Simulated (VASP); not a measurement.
# KNbO3 (Pm-3m) in VASP: single point with r2SCAN

Aim: the single point of KNbO3 with r2SCAN.

All numbers are computed with VASP 6.6.1; they aren't measurements. Logs are shortened: lines on timing, memory, paths and dates and some standing lists are left out, and cuts for length are marked.

## (1) The cell of the first run

Symmetry: Pm-3m, No. 221, cubic system. Conventional cell: a = 4.029 Å, b = 4.029 Å, c = 4.029 Å, α = 90.00°, β = 90.00°, γ = 90.00°. Within 2.7 Å of Nb (site symmetry m-3m) lie 6 O at 2.01 Å. K (site symmetry m-3m) has 12 O at 2.85 Å and 8 Nb at 3.49 Å within 3.8 Å. Within 2.7 Å of O (site symmetry 4/mmm) lie 2 Nb at 2.01 Å.

## (2) Single point, r2SCAN

Input file INCAR:

```
SYSTEM = KNbO3
ALGO     = Normal         ! electronic algorithm
EDIFF    = 1E-6           ! SCF threshold, eV
EFERMI   = MIDGAP       
ENCUT    = 580            ! plane-wave cutoff, eV
GGA_COMPAT= .False.      
ISIF     = 2              ! what is computed and relaxed
ISMEAR   = 0              ! smearing method
LASPH    = .True.         ! aspherical terms in the spheres
LCHARG   = .False.        ! write CHGCAR
LMIXTAU  = .True.       
LREAL    = .False.        ! projectors in reciprocal space
LWAVE    = .False.        ! write WAVECAR
METAGGA  = R2SCAN         ! meta-GGA
NELM     = 120            ! most SCF steps
PREC     = Accurate       ! precision mode
SIGMA    = 0.03           ! smearing width, eV
```

Input file KPOINTS:

```
k-points
0
Gamma
  6 6 6
```

Input file POSCAR:

```
KNbO3
1.0
    4.0291827800      0.0000000000      0.0000000000
    0.0000000000      4.0291827800      0.0000000000
    0.0000000000      0.0000000000      4.0291827800
Nb K O
1 1 3
Direct
    0.5000000000      0.5000000000      0.5000000000
    0.0000000000      0.0000000000      0.0000000000
    0.5000000000      0.5000000000      0.0000000000
    0.5000000000      0.0000000000      0.5000000000
    0.0000000000      0.5000000000      0.5000000000
```

Potentials or basis: VASP PAW PBE potentials, release 64 (Nb_sv, K_sv, O).

Launch:

```console
> cat potpaw_PBE.64/Nb_sv/POTCAR potpaw_PBE.64/K_sv/POTCAR potpaw_PBE.64/O/POTCAR > POTCAR
> mpirun -np 1 vasp_std > vasp.out
```

OUTCAR:

```text
SYSTEM = KNbO3
   EDIFF = 1E-6
   EFERMI = MIDGAP
   ENCUT = 580
   ISIF = 2
   ISMEAR = 0
   LASPH = .True.
   LREAL = .False.
   METAGGA = R2SCAN
   NELM = 120
   PREC = Accurate

 Found     20 irreducible k-points:

 Following reciprocal coordinates:
            Coordinates               Weight
  0.000000  0.000000  0.000000      1.000000
  0.166667  0.000000  0.000000      6.000000
  0.333333  0.000000  0.000000      6.000000
  0.500000  0.000000  0.000000      3.000000
  0.166667  0.166667  0.000000     12.000000
  0.333333  0.166667  0.000000     24.000000
   k-points           NKPTS =     20   k-points in BZ     NKDIM =     20   number of bands    NBANDS=     24
   number of dos      NEDOS =    301   number of ions     NIONS =      5
   total plane-waves  NPLWV =  32768
   dimension x,y,z NGX =    32 NGY =   32 NGZ =   32
   dimension x,y,z NGXF=    64 NGYF=   64 NGZF=   64
   ions per type =               1   1   3
   NGX,Y,Z   is equivalent  to a cutoff of  13.20, 13.20, 13.20 a.u.
   NGXF,Y,Z  is equivalent  to a cutoff of  26.41, 26.41, 26.41 a.u.
 SYSTEM =  KNbO3
   PREC   = accura    normal or accurate (medium, high low for compatibility)
   ISTART =      0    job   : 0-new  1-cont  2-samecut
   ICHARG =      2    charge: 1-file 2-atom 10-const
   ISPIN  =      1    spin polarized calculation?
   LNONCOLLINEAR =      F non collinear calculations
   LSORBIT =      F    spin-orbit coupling
   LASPH  =      T    aspherical Exc in radial PAW
   ENCUT  =  580.0 eV  42.63 Ry    6.53 a.u.   7.91  7.91  7.91*2*pi/ulx,y,z
   NELM   =    120;   NELMIN=  2; NELMDL= -5     # of ELM steps
   EDIFF  = 0.1E-05   stopping-criterion for ELM
   LREAL  =      F    real-space projection
   EDIFFG = 0.1E-04   stopping-criterion for IOM
   NSW    =      0    number of steps for IOM
   IBRION =     -1    ionic relax: 0-MD 1-quasi-New 2-CG
   NFREE  =      0    steps in history (QN), initial steepest desc. (CG)
   ISIF   =      2    stress and relaxation
   ISYM   =      2    0-nonsym 1-usesym 2-fastsym
   POTIM  = 0.5000    time-step for ionic-motion
   TEBEG  =    0.0;   TEEND  =   0.0 temperature during run

   SCALEE = 1.0000    scale energy and forces
   PSTRESS=    0.0 pullay stress
   NELECT =      40.0000    total number of electrons
   NUPDOWN=      -1.0000    fix difference up-down
   EMIN   =  10.00;   EMAX   =-10.00  energy-range for DOS
   EFERMI =   0.00;   METHOD = MIDGAP
   ISMEAR =     0;   SIGMA  =   0.03  broadening in eV -4-tet -1-fermi 0-gaus
   EFERMI_NEDOS =   21; number of points for ismear=-14 and -15
   IALGO  =     38    algorithm
   IMIX   =      4    mixing-type and parameters
     AMIX     =   0.40;   BMIX     =  1.00
     AMIX_MAG =   1.60;   BMIX_MAG =  1.00
  volume/ion in A,a.u.               =      13.08        88.28
  Fermi-wavevector in a.u.,A,eV,Ry     =   1.389562  2.625891 26.271244  1.930882
  Thomas-Fermi vector in A             =   2.513581
   LORBIT       =      0    0 simple, 1 ext, 2 COOP (PROOUT), +10 PAW based schemes
   METAGGA = R2SCAN    functional components
   LHFCALC =     F    Hartree Fock is set to
   AEXX    =    0.0000 exact exchange contribution
   IVDW    =     0    specifies the selected vdW correction
   LEPSILON=     F    determine dielectric tensor
   LRPA    =     F    only Hartree local field effects (RPA)

   CSHIFT  =0.1000    complex shift for real part using Kramers Kronig

   OMEGAMAX=  -1.0    maximum frequency
 non-spin polarized calculation
 Gauss-broadening in eV      SIGMA  =   0.03
  energy-cutoff  :      580.00
  volume of cell :       65.41
 maximum number of plane-waves:      2103
 NGX is ok and might be reduce to    32
   NGX = 15   NGY = 15   NGZ = 15

 number of electron      40.0000011 magnetization

 Free energy of the ion-electron system (eV)
  ---------------------------------------------------
  ext. energy  EPLUGINS =         0.00000000
  ---------------------------------------------------
  free energy    TOTEN  =       -62.72742016 eV

  energy without entropy =      -62.72742016  energy(sigma->0) =      -62.72742016

 E-fermi :   3.7324     XC(G=0): -11.3480

 val. band max:        2.8075898438   @ k =   0.5000   0.5000   0.5000
 cond. band min:       4.6571189899   @ k =   0.0000   0.0000   0.0000
 fundamental gap:      1.8495291461
 Fermi energy:         3.7323544169

 k-point     1 :       0.0000    0.0000    0.0000
  band No.  band energies     occupation
      1     -54.0336      2.00000
      2     -29.3134      2.00000
      3     -29.3134      2.00000
      4     -29.3134      2.00000
      5     -25.7099      2.00000
      6     -15.3214      2.00000
[... 16 lines left out ...]
     23       4.6571      0.00000
     24       8.2522      0.00000

 k-point     2 :       0.1667    0.0000    0.0000
  band No.  band energies     occupation
      1     -54.0330      2.00000
      2     -29.3494      2.00000
      3     -29.3123      2.00000
      4     -29.3123      2.00000
      5     -25.7039      2.00000
      6     -15.2719      2.00000
[... 16 lines left out ...]
     23       5.3906      0.00000
     24       8.2561      0.00000

 k-point     3 :       0.3333    0.0000    0.0000
  band No.  band energies     occupation
      1     -54.0318      2.00000
      2     -29.4202      2.00000
      3     -29.3101      2.00000
      4     -29.3101      2.00000
      5     -25.6919      2.00000
      6     -15.2698      2.00000
[... 16 lines left out ...]
     23       6.6137      0.00000
     24       8.2632      0.00000

 k-point     4 :       0.5000    0.0000    0.0000
  band No.  band energies     occupation
      1     -54.0312      2.00000
      2     -29.4550      2.00000
      3     -29.3091      2.00000
      4     -29.3091      2.00000
      5     -25.6859      2.00000
      6     -15.2840      2.00000
[... 16 lines left out ...]
     23       7.1974      0.00000
     24       8.2667      0.00000

 k-point     5 :       0.1667    0.1667    0.0000
  band No.  band energies     occupation
      1     -54.0324      2.00000
      2     -29.3488      2.00000
      3     -29.3475      2.00000
      4     -29.3112      2.00000
      5     -25.6987      2.00000
      6     -15.1936      2.00000
[... 16 lines left out ...]
     23       5.8523      0.00000
     24       8.7674      0.00000

 k-point     6 :       0.3333    0.1667    0.0000
  band No.  band energies     occupation
      1     -54.0312      2.00000
      2     -29.4186      2.00000
      3     -29.3457      2.00000
      4     -29.3091      2.00000
      5     -25.6886      2.00000
      6     -15.1630      2.00000
[... 16 lines left out ...]
     23       6.8469      0.00000
     24       8.9300      0.00000

 [... further k-points ...]

------------------------ aborting loop because EDIFF is reached ----------------------------------------

  FORCE on cell =-STRESS in cart. coord.  units (eV):
  Direction    XX          YY          ZZ          XY          YZ          ZX
  --------------------------------------------------------------------------------------
  -------------------------------------------------------------------------------------
  Total       -2.0834891     -2.0834891     -2.0834891     -0.0000000     -0.0000000      0.0000000
  in kB      -51.0329781    -51.0329781    -51.0329781     -0.0000000     -0.0000000      0.0000000
  external PRESSURE =     -51.0329781 kB  Pullay stress =       0.0000000 kB

 VOLUME and BASIS-vectors are now :
 -----------------------------------------------------------------------------
  energy-cutoff  :      580.00
  volume of cell :       65.41
      direct lattice vectors                 reciprocal lattice vectors
     4.029182780  0.000000000  0.000000000     0.248189287  0.000000000  0.000000000
     0.000000000  4.029182780  0.000000000     0.000000000  0.248189287  0.000000000
     0.000000000  0.000000000  4.029182780     0.000000000  0.000000000  0.248189287

 POSITION                                       TOTAL-FORCE (eV/Angst)
 -----------------------------------------------------------------------------------
      2.01459      2.01459      2.01459         0.000000      0.000000      0.000000
      0.00000      0.00000      0.00000         0.000000      0.000000      0.000000
      2.01459      2.01459      0.00000         0.000000      0.000000      0.000000
      2.01459      0.00000      2.01459         0.000000      0.000000      0.000000
      0.00000      2.01459      2.01459         0.000000      0.000000      0.000000
 -----------------------------------------------------------------------------------
    total drift:                                0.000000     -0.000000     -0.000000

  FREE ENERGIE OF THE ION-ELECTRON SYSTEM (eV)
  ---------------------------------------------------
  free  energy   TOTEN  =       -62.7274201594 eV

  energy  without entropy=      -62.7274201594  energy(sigma->0) =      -62.72742016
```

OSZICAR:

```text
N       E                     dE             d eps       ncg     rms          rms(c)
DAV:   1     0.422269237095E+03    0.42227E+03   -0.24777E+04   960   0.189E+03
DAV:   2    -0.513048355016E+02   -0.47357E+03   -0.46672E+03  1216   0.594E+02
DAV:   3    -0.851333562742E+02   -0.33829E+02   -0.33674E+02  1672   0.140E+02
[... 13 lines left out ...]
DAV:  17    -0.627277365435E+02   -0.55784E-03   -0.87678E-04  1480   0.255E-01    0.370E-01
DAV:  18    -0.627273996318E+02    0.33691E-03   -0.33757E-04  1232   0.139E-01    0.291E-01
DAV:  19    -0.627274005284E+02   -0.89656E-06   -0.71599E-05  1544   0.895E-02    0.217E-01
DAV:  20    -0.627274205406E+02   -0.20012E-04   -0.20288E-05  1296   0.459E-02    0.207E-01
DAV:  21    -0.627274201594E+02    0.38119E-06   -0.60653E-07   736   0.670E-03
   1 F= -.62727420E+02 E0= -.62727420E+02  d E =0.000000E+00
```

stdout:

```text
POSCAR found type information on POSCAR NbK O
 POSCAR found :  3 types and       5 ions
 scaLAPACK will be used
 -----------------------------------------------------------------------------
|                                                                             |
|                                                                             |
|     You enforced a specific xc type in the INCAR file but a different       |
|     I HOPE YOU KNOW WHAT YOU ARE DOING!                                     |
|                                                                             |
 -----------------------------------------------------------------------------

 LDA part: xc-table for (None), standard interpolation
 POSCAR, INCAR and KPOINTS ok, starting setup
 FFT: planning ... GRIDC
 FFT: planning ... GRID_SOFT
 FFT: planning ... GRID
 WAVECAR not read
 entering main loop
```

Wall time 98 s (1 thread of AMD EPYC 9R45 (Zen 5), shared host); peak memory 0.18 GiB.

Results:

```yaml
Free_energy: -62.7274 eV
Pressure: -5.1 GPa
Band_gap_on_the_k_mesh: 1.85 eV (least direct gap 2.54 eV)
```

Levels at points of the mesh, in eV from the valence-band top:
```
           k point  band 17  band 18  band 19  band 20  band 21  band 22  band 23  band 24
(0.00, 0.00, 0.00)    -1.07    -0.70    -0.70    -0.70     1.85     1.85     1.85     5.44
(0.50, 0.00, 0.00)    -2.07    -1.49    -0.89    -0.89     1.95     4.39     4.39     5.46
(0.50, 0.50, 0.00)    -1.60    -1.43    -1.43    -0.04     4.41     4.41     5.46     6.83
(0.50, 0.50, 0.50)    -3.88     0.00     0.00     0.00     5.56     5.56     5.56     9.59
```

Caveat: the cell stands under tension; the PAW data sets were made with another functional, which shifts forces and pressure a little. A k mesh can miss the band edges.
